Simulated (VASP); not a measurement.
Mo, 3 atoms in the cell. It takes space group P6/mmm (No. 191, hexagonal). The conventional cell has a = 4.864 Å, b = 4.864 Å, c = 2.671 Å, α = 90.00°, β = 90.00°, γ = 120.00°. Within 3.5 Å of Mo (site symmetry 6/mmm) lie 14 Mo at 2.67 to 3.11 Å. Within 3.5 Å of Mo (site symmetry -6m2) lie 11 Mo at 2.67 to 3.11 Å. This isn't the form of Mo at room conditions, which is bcc.

| Property | Result |
| --- | --- |
| Program | VASP 6.6.1 |
| Task | single point |
| Functional | revPBE |
| Potentials or basis | VASP PAW PBE potentials, release 64 (Mo_sv) |
| Cutoff | 520 eV |
| k mesh | 9 × 9 × 14 |
| Occupations | fermi-dirac, width 0.1 eV |
| Spin | no spin polarisation |
| Dipole correction | no |
| Further INCAR settings | ALGO = Normal; EDIFF = 1e-07; NBANDS = 28 |

Potentials or basis: VASP PAW PBE potentials, release 64 (Mo_sv).

The run is started by

```bash
$ cat potpaw_PBE.64/Mo_sv/POTCAR > POTCAR
$ mpirun -np 1 vasp_std > vasp.out
```

Hardware: 1 thread of Intel(R) Xeon(R) Platinum 8259CL CPU @ 2.50GHz (Skylake/Cascade Lake), on a shared host.

Problem. Estimate the wall time of this run.

Solution. Wall time 2.6 min on 1 thread of Intel(R) Xeon(R) Platinum 8259CL CPU @ 2.50GHz (Skylake/Cascade Lake), on a shared host, peak memory 0.23 GiB. Counts: scf iterations 13, k points 96.
